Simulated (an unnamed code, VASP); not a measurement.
Ca in VASP and in the unnamed code

```
CELL_PARAMETERS angstrom
0.00000 3.41301 3.41301
3.41301 0.00000 3.41301
3.41301 3.41301 0.00000
ATOMIC_POSITIONS crystal
Ca 0.87500 0.87500 0.87500
Ca 0.12500 0.12500 0.12500
```

Change from the starting cell: volume scaled by 0.5, norm-conserving files.

Alike in both runs: task single point; functional PBE; k mesh 10 × 10 × 10; occupations fermi-dirac, width 0.08 eV; no spin polarisation.

|  | VASP | unnamed code |
| --- | --- | --- |
| version | VASP 6.6.1 | unnamed code |
| potentials or method | VASP PAW PBE potentials, release 64 (Ca_sv) | scalar-relativistic |
| plane-wave cutoff (eV) | 520 | 925 |
| valence electrons in the cell | 20 | 20 |

|  | VASP | unnamed code | unnamed code less VASP |
| --- | --- | --- | --- |
| pressure (GPa) | 4.6 | 4.6 | -0.05 |

With one functional, cell and mesh, what is left measures potentials, basis and numerics.

How long it took:

|  | VASP | unnamed code |
| --- | --- | --- |
| wall time | not given | 7.4 s |
| run on | 1 core | 1 thread |
| processor | Intel Xeon 8259CL | Arm Neoverse V1 |
| launch command | `mpirun -np 1 vasp_std > vasp.out` | `dft run input.yaml --threads 1 --pin off --max-ram 2048MiB --backend cpu --events-out ev --progress --plain --runs-dir out` |

Each run was timed once on a host shared with other jobs, which can slow it. A run may also have computed things that aren't shown. The unnamed code was a development build.
